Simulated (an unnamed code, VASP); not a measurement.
## One calculation of Hf3H4, two programs

```
CELL_PARAMETERS angstrom
4.36271 0.00000 0.00000
0.00000 4.36271 0.00000
0.00000 0.00000 4.36271
ATOMIC_POSITIONS crystal
Hf 0.00000 0.50000 0.50000
Hf 0.50000 0.00000 0.50000
Hf 0.50000 0.50000 0.00000
H 0.50000 0.00000 0.00000
H 0.00000 0.50000 0.00000
H 0.00000 0.00000 0.50000
H 0.50000 0.50000 0.50000
```

Alike in both runs: functional PBE; k mesh 4 × 4 × 4; occupations gaussian, width 0.2 eV; no spin polarisation.

The unnamed code relaxed the structure, and its values are those at the end. VASP's run is a single point on that final structure, the one shown.

```csv
,VASP,unnamed code
version,VASP 6.6.1,unnamed code
potentials or method,"VASP PAW PBE potentials, release 64 (Hf_pv, H)","scalar-relativistic, plane waves, PAW"
plane-wave cutoff (eV),500,420
valence electrons in the cell,34,82
```

```tsv
	VASP	unnamed code	unnamed code less VASP
gap on the k mesh at the Fermi level (eV)	none	none	-
pressure (GPa)	-0.8	-0.3	+0.54
```

A gap of «none» marks a metal or a gap that the smearing closes. VASP's potentials hold 34 valence electrons a cell and the unnamed code's 82, so a difference there can come from the potentials and not from the codes.

The k mesh is coarse, so the values compare programs but aren't converged. Neither program's run includes spin-orbit coupling.

Cost of the runs:

|  | unnamed code | VASP |
| --- | --- | --- |
| wall time | 18 s | not given |
| run on | 1 thread | 1 core |
| processor | Arm Neoverse V1 | Intel Xeon 8481C |
| launch command | `dft run input.yaml --threads 1 --pin off --max-ram 2560MiB --backend cpu --events-out ev --progress --plain --runs-dir out` | `mpirun -np 1 vasp_std > vasp.out` |

Each time is that of a single run on a shared host, so it is rough. The unnamed code's time covers its whole relaxation, of 5 steps. The unnamed code was a development build. These times show the scale of the cost.
